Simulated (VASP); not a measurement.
# BiN (Fm-3m) in VASP: single point with r2SCAN

Aim: the single point of BiN with r2SCAN.

All numbers are computed with VASP 6.6.1; they aren't measurements. Logs are shortened: lines on timing, memory, paths and dates and some standing lists are left out, and cuts for length are marked.

**1. The cell of the first run**

It takes space group Fm-3m (No. 225, cubic). Conventional cell: a = 5.624 Å, b = 5.624 Å, c = 5.624 Å, α = 90.00°, β = 90.00°, γ = 90.00°. N (site symmetry m-3m) has 6 Bi at 2.81 Å within 3.7 Å. Bi (site symmetry m-3m) has 6 N at 2.81 Å within 3.7 Å.

**2. Single point, r2SCAN**

File POSCAR:

```
BiN
1.0
    0.0000000000      2.8118220000      2.8118220000
    2.8118220000      0.0000000000      2.8118220000
    2.8118220000      2.8118220000      0.0000000000
N Bi
1 1
Direct
    0.0000000000      0.0000000000      0.0000000000
    0.5000000000      0.5000000000      0.5000000000
```

File INCAR.step1:

```
PREC = Accurate
ENCUT = 660
ISMEAR = 1
SIGMA = 0.0306
LREAL = F
LASPH = T
NELM = 120
NBANDS = 17
GGA = PE
ALGO = Normal
EDIFF = 1E-5
LWAVE = T
LCHARG = F
GGA_COMPAT = F
```

File INCAR.step2:

```
PREC = Accurate
ENCUT = 660
EDIFF = 1E-6
ISMEAR = 1
SIGMA = 0.0306
LREAL = F
LASPH = T
NELM = 120
ALGO = Normal
ISIF = 2
LWAVE = F
LCHARG = T
METAGGA = R2SCAN
LMIXTAU = T
LELF = T
LVHAR = T
NBANDS = 17
ISTART = 1
GGA_COMPAT = F
```

File KPOINTS:

```
Automatic mesh
0
Gamma
  8 8 8
```

Potentials or basis: VASP PAW PBE potentials, release 64 (N, Bi_d).

Run with:

```sh
$ cat potpaw_PBE.64/N/POTCAR potpaw_PBE.64/Bi_d/POTCAR > POTCAR
$ cp INCAR.step1 INCAR
$ mpirun -np 1 vasp_std > vasp.out
$ cp INCAR.step2 INCAR
$ mpirun -np 1 vasp_std > vasp.out
```

OUTCAR:

```text
PREC = Accurate
   ENCUT = 660
   EDIFF = 1E-6
   ISMEAR = 1
   LREAL = F
   LASPH = T
   NELM = 120
   ISIF = 2
   METAGGA = R2SCAN
   ISTART = 1

 ion  position               nearest neighbor table
   1  0.000  0.000  0.000-   2 2.81   2 2.81   2 2.81   2 2.81   2 2.81   2 2.81
   2  0.500  0.500  0.500-   1 2.81   1 2.81   1 2.81   1 2.81   1 2.81   1 2.81

  LATTYP: Found a face centered cubic cell.
 ALAT       =     5.6236440000

  Lattice vectors:

 A1 = (   0.0000000000,   2.8118220000,   2.8118220000)
 A2 = (   2.8118220000,   0.0000000000,   2.8118220000)
 A3 = (   2.8118220000,   2.8118220000,   0.0000000000)

Analysis of symmetry for initial positions (statically):
=====================================================================
 Subroutine PRICEL returns:
 Original cell was already a primitive cell.

 Routine SETGRP: Setting up the symmetry group for a
 face centered cubic supercell.

 Subroutine GETGRP returns: Found 48 space group operations
 (whereof 48 operations were pure point group operations)
 out of a pool of 48 trial point group operations.

The static configuration has the point symmetry O_h .

Analysis of symmetry for dynamics (positions and initial velocities):
=====================================================================
 Subroutine PRICEL returns:
 Original cell was already a primitive cell.

 Routine SETGRP: Setting up the symmetry group for a
 face centered cubic supercell.

 Subroutine GETGRP returns: Found 48 space group operations
 (whereof 48 operations were pure point group operations)
 out of a pool of 48 trial point group operations.

The dynamic configuration has the point symmetry O_h .

 Subroutine INISYM returns: Found 48 space group operations
 (whereof 48 operations are pure point group operations),
 and found     1 'primitive' translations

----------------------------------------------------------------------------------------

                                     Primitive cell

  volume of cell :      44.4625

  direct lattice vectors                    reciprocal lattice vectors
     0.000000000  2.811822000  2.811822000    -0.177820644  0.177820644  0.177820644
     2.811822000  0.000000000  2.811822000     0.177820644 -0.177820644  0.177820644
     2.811822000  2.811822000  0.000000000     0.177820644  0.177820644 -0.177820644

  length of vectors
     3.976516807  3.976516807  3.976516807     0.307994391  0.307994391  0.307994391

  position of ions in fractional coordinates (direct lattice)
     0.000000000  0.000000000  0.000000000
     0.500000000  0.500000000  0.500000000

  ion indices of the primitive-cell ions
   primitive index   ion index
                 1           1
                 2           2

----------------------------------------------------------------------------------------

 KPOINTS: Automatic mesh

Automatic generation of k-mesh.
 Grid dimensions read from file:
 generate k-points for:    8    8    8

 Generating k-lattice:

  Cartesian coordinates                     Fractional coordinates (reciprocal lattice)
    -0.022227581  0.022227581  0.022227581     0.125000000  0.000000000  0.000000000
     0.022227581 -0.022227581  0.022227581     0.000000000  0.125000000  0.000000000
     0.022227581  0.022227581 -0.022227581     0.000000000  0.000000000  0.125000000

  Length of vectors
     0.038499299  0.038499299  0.038499299

  Shift w.r.t. Gamma in fractional coordinates (k-lattice)
     0.000000000  0.000000000  0.000000000

 Subroutine IBZKPT returns following result:
 ===========================================

 Found     29 irreducible k-points:

 Following reciprocal coordinates:
            Coordinates               Weight
  0.000000  0.000000  0.000000      1.000000
  0.125000  0.000000  0.000000      8.000000
  0.250000  0.000000  0.000000      8.000000
  0.375000  0.000000  0.000000      8.000000
  0.500000  0.000000  0.000000      4.000000
  0.125000  0.125000  0.000000      6.000000
[... 16 lines left out ...]
  0.500000  0.250000  0.125000     48.000000
 -0.375000  0.250000  0.125000     24.000000
 [... further k-points ...]
   k-points           NKPTS =     29   k-points in BZ     NKDIM =     29   number of bands    NBANDS=     17
   number of dos      NEDOS =    301   number of ions     NIONS =      2
   total plane-waves  NPLWV =  46656
   dimension x,y,z NGX =    36 NGY =   36 NGZ =   36
   dimension x,y,z NGXF=    72 NGYF=   72 NGZF=   72
   ions per type =               1   1
   NGX,Y,Z   is equivalent  to a cutoff of  15.05, 15.05, 15.05 a.u.
   NGXF,Y,Z  is equivalent  to a cutoff of  30.10, 30.10, 30.10 a.u.
 SYSTEM =  unknown system
   PREC   = accura    normal or accurate (medium, high low for compatibility)
   ISTART =      1    job   : 0-new  1-cont  2-samecut
   ICHARG =      0    charge: 1-file 2-atom 10-const
   ISPIN  =      1    spin polarized calculation?
   LNONCOLLINEAR =      F non collinear calculations
   LSORBIT =      F    spin-orbit coupling
   LASPH  =      T    aspherical Exc in radial PAW
   ENCUT  =  660.0 eV  48.51 Ry    6.96 a.u.   8.33  8.33  8.33*2*pi/ulx,y,z
   NELM   =    120;   NELMIN=  2; NELMDL=  0     # of ELM steps
   EDIFF  = 0.1E-05   stopping-criterion for ELM
   LREAL  =      F    real-space projection
[... 7 lines left out ...]
   TEBEG  =    0.0;   TEEND  =   0.0 temperature during run
   PSTRESS=    0.0 pullay stress
   NELECT =      20.0000    total number of electrons
   NUPDOWN=      -1.0000    fix difference up-down
   EMIN   =  10.00;   EMAX   =-10.00  energy-range for DOS
   EFERMI =   0.00;   METHOD = LEGACY
   ISMEAR =     1;   SIGMA  =   0.03  broadening in eV -4-tet -1-fermi 0-gaus
   EFERMI_NEDOS =   21; number of points for ismear=-14 and -15
   IALGO  =     38    algorithm
   IMIX   =      4    mixing-type and parameters
     AMIX     =   0.40;   BMIX     =  1.00
     AMIX_MAG =   1.60;   BMIX_MAG =  1.00
  volume/ion in A,a.u.               =      22.23       150.02
  Fermi-wavevector in a.u.,A,eV,Ry     =   1.254355  2.370387 21.407482  1.573406
  Thomas-Fermi vector in A             =   2.388164
   LORBIT       =      0    0 simple, 1 ext, 2 COOP (PROOUT), +10 PAW based schemes
   METAGGA = R2SCAN    functional components
   LHFCALC =     F    Hartree Fock is set to
   AEXX    =    0.0000 exact exchange contribution
   IVDW    =     0    specifies the selected vdW correction
   LEPSILON=     F    determine dielectric tensor
   LRPA    =     F    only Hartree local field effects (RPA)
 non-spin polarized calculation
 Methfessel and Paxton  Order N= 1 SIGMA  =   0.03
  energy-cutoff  :      660.00
  volume of cell :       44.46
 maximum number of plane-waves:      1727
 NGX is ok and might be reduce to    36

 number of electron      20.0000001 magnetization

 Free energy of the ion-electron system (eV)
  ---------------------------------------------------
  ext. energy  EPLUGINS =         0.00000000
  ---------------------------------------------------
  free energy    TOTEN  =       -65.17861611 eV

  energy without entropy =      -65.17870663  energy(sigma->0) =      -65.17864628

 E-fermi :   4.9265     XC(G=0): -10.5520

 val. band max:        4.9009379518   @ k =  -0.2500   0.1250   0.0000
 cond. band min:       5.3762716155   @ k =   0.5000   0.0000   0.0000
 fundamental gap:      0.4753336637
 Fermi energy:         4.9265061510

 k-point     1 :       0.0000    0.0000    0.0000
  band No.  band energies     occupation
      1     -18.6099      2.00000
      2     -18.6099      2.00000
      3     -18.6099      2.00000
      4     -18.5575      2.00000
      5     -18.5575      2.00000
      6      -9.6587      2.00000
[... 9 lines left out ...]
     16      14.7325      0.00000
     17      15.1077      0.00000

 k-point     2 :       0.1250    0.0000    0.0000
  band No.  band energies     occupation
      1     -18.6090      2.00000
      2     -18.6067      2.00000
      3     -18.6067      2.00000
      4     -18.5581      2.00000
      5     -18.5581      2.00000
      6      -9.4991      2.00000
[... 9 lines left out ...]
     16      15.1123      0.00000
     17      16.1558      0.00000

 k-point     3 :       0.2500    0.0000    0.0000
  band No.  band energies     occupation
      1     -18.6067      2.00000
      2     -18.6007      2.00000
      3     -18.6007      2.00000
      4     -18.5576      2.00000
      5     -18.5576      2.00000
      6      -9.0474      2.00000
[... 9 lines left out ...]
     16      16.0752      0.00000
     17      17.8206      0.00000

 k-point     4 :       0.3750    0.0000    0.0000
  band No.  band energies     occupation
      1     -18.6045      2.00000
      2     -18.5979      2.00000
      3     -18.5979      2.00000
      4     -18.5538      2.00000
      5     -18.5538      2.00000
      6      -8.4226      2.00000
[... 9 lines left out ...]
     16      17.4048      0.00000
     17      18.3085      0.00000

 k-point     5 :       0.5000    0.0000    0.0000
  band No.  band energies     occupation
      1     -18.6037      2.00000
      2     -18.5977      2.00000
      3     -18.5977      2.00000
      4     -18.5512      2.00000
      5     -18.5512      2.00000
      6      -8.0422      2.00000
[... 9 lines left out ...]
     16      18.4775      0.00000
     17      18.4775      0.00000

 k-point     6 :       0.1250    0.1250    0.0000
  band No.  band energies     occupation
      1     -18.6125      2.00000
      2     -18.6034      2.00000
      3     -18.6034      2.00000
      4     -18.5626      2.00000
      5     -18.5547      2.00000
      6      -9.4474      2.00000
[... 9 lines left out ...]
     16      15.7855      0.00000
     17      16.1367      0.00000
[... 281 lines left out ...]
 k-point    21 :       0.5000    0.5000    0.0000
  band No.  band energies     occupation
      1     -18.6275      2.00000
      2     -18.6040      2.00000
      3     -18.5644      2.00000
      4     -18.5644      2.00000
      5     -18.5383      2.00000
      6      -7.8771      2.00000
[... 9 lines left out ...]
     16      21.3392      0.00000
     17      21.7007      0.00000

 k-point    22 :       0.3750    0.2500    0.1250
  band No.  band energies     occupation
      1     -18.6116      2.00000
      2     -18.5930      2.00000
      3     -18.5881      2.00000
      4     -18.5715      2.00000
      5     -18.5499      2.00000
      6      -8.6955      2.00000
[... 9 lines left out ...]
     16      17.2718      0.00000
     17      18.8921      0.00000

 k-point    23 :       0.5000    0.2500    0.1250
  band No.  band energies     occupation
      1     -18.6056      2.00000
      2     -18.5951      2.00000
      3     -18.5821      2.00000
      4     -18.5698      2.00000
      5     -18.5506      2.00000
      6      -8.1727      2.00000
[... 9 lines left out ...]
     16      18.1523      0.00000
     17      19.4467      0.00000

 k-point    24 :      -0.3750    0.2500    0.1250
  band No.  band energies     occupation
      1     -18.5996      2.00000
      2     -18.5994      2.00000
      3     -18.5806      2.00000
      4     -18.5670      2.00000
      5     -18.5521      2.00000
      6      -7.8858      2.00000
[... 9 lines left out ...]
     16      18.6023      0.00000
     17      20.2035      0.00000

 [... further k-points ...]
[... 5 lines left out ...]
  --------------------------------------------------------------------------------------
  -------------------------------------------------------------------------------------
  Total       -5.6017288     -5.6017288     -5.6017288     -0.0000000      0.0000000      0.0000000
  in kB     -201.8548502   -201.8548502   -201.8548502     -0.0000000      0.0000000      0.0000000
  external PRESSURE =    -201.8548502 kB  Pullay stress =       0.0000000 kB

 VOLUME and BASIS-vectors are now :
 -----------------------------------------------------------------------------
  energy-cutoff  :      660.00
  volume of cell :       44.46
      direct lattice vectors                 reciprocal lattice vectors
     0.000000000  2.811822000  2.811822000    -0.177820644  0.177820644  0.177820644
     2.811822000  0.000000000  2.811822000     0.177820644 -0.177820644  0.177820644
     2.811822000  2.811822000  0.000000000     0.177820644  0.177820644 -0.177820644

 POSITION                                       TOTAL-FORCE (eV/Angst)
 -----------------------------------------------------------------------------------
      0.00000      0.00000      0.00000         0.000000     -0.000000      0.000000
      2.81182      2.81182      2.81182        -0.000000      0.000000     -0.000000
 -----------------------------------------------------------------------------------
    total drift:                                0.000000      0.000000      0.000000

  FREE ENERGIE OF THE ION-ELECTRON SYSTEM (eV)
  ---------------------------------------------------
  free  energy   TOTEN  =       -65.1786161081 eV

  energy  without entropy=      -65.1787066329  energy(sigma->0) =      -65.17864628
```

Wall time 2.2 min (1 thread of Intel Xeon (Emerald Rapids), shared host); peak memory 0.22 GiB.

What came out:

* Free energy: -65.1786 eV
* Pressure: -20.2 GPa
* Band gap on the k mesh: 0.48 eV (least direct gap 0.69 eV)

Levels at points of the mesh, in eV from the valence-band top:
```tsv
k point	band 7	band 8	band 9	band 10	band 11	band 12	band 13	band 14
(0.00, 0.00, 0.00)	-8.40	-1.03	-1.03	-1.03	5.00	5.00	5.00	9.83
(0.50, 0.00, 0.00)	-10.61	-0.57	-0.57	-0.32	0.48	2.43	2.43	9.06
(0.50, 0.50, 0.00)	-9.34	-4.57	-2.47	-2.47	4.58	5.01	5.01	5.81
```

Caveat: the cell stands under tension; the PAW data sets were made with another functional, which shifts forces and pressure a little; spin-orbit coupling is left out, which moves the levels of the heavy elements.
